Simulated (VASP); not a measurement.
Wanted: the native input for a VASP 6.6.1 run.

```
Task                   : relaxation of the atoms
Functional             : LDA
Potentials or basis    : VASP PAW LDA potentials, release 64 (Y_sv, In_d)
Cutoff                 : 450 eV
k mesh                 : 6 × 6 × 6
Occupations            : fermi-dirac, width 0.05 eV
Spin                   : no spin polarisation
Dipole correction      : no
Further INCAR settings : ALGO = Normal; EDIFF = 1e-07; IBRION = 2; EDIFFG = -0.01; NSW = 100
```

The structure of YIn lies in POSCAR:

```
YIn
1.0
    3.7594189000      0.0000000000      0.0000000000
    0.0000000000      3.7594189000      0.0000000000
    0.0000000000      0.0000000000      3.7594189000
Y In
1 1
Direct
    0.5374815600      0.5284558900      0.5206573100
   -0.0292468100      0.0022174700      0.0222851200
```

One way to write it, as run:

INCAR

```
SYSTEM = YIn
ALGO = Normal
EDIFF = 1E-7
EDIFFG = -0.01
ENCUT = 450
GGA_COMPAT = .FALSE.
IBRION = 2
ISIF = 2
ISMEAR = -1
LASPH = .TRUE.
LCHARG = .FALSE.
LREAL = .FALSE.
LWAVE = .FALSE.
NELM = 120
NELMIN = 4
NSW = 100
PREC = Accurate
SIGMA = 0.05
```

KPOINTS

```
k-points
0
G
  6 6 6
  0 0 0
```

Potentials or basis: VASP PAW LDA potentials, release 64 (Y_sv, In_d).

Launch:

```console
$ cat potpaw_LDA.64/Y_sv/POTCAR potpaw_LDA.64/In_d/POTCAR > POTCAR
$ mpirun -np 1 vasp_std > vasp.out
```

It gave:

* Energy gained by relaxing: 45.9 meV/atom
* Ionic steps: 6
* Pressure after relaxing: -4.7 GPa
* Band gap on the k mesh: zero (bands 12 and 13 overlap by 2.59 eV)

Caveat: spin-orbit coupling is left out, which moves the levels of the heavy elements.

Wall time 5.2 min on 1 thread of Oxide Virtual Turin-like Processor, on a shared host, peak memory 0.19 GiB.
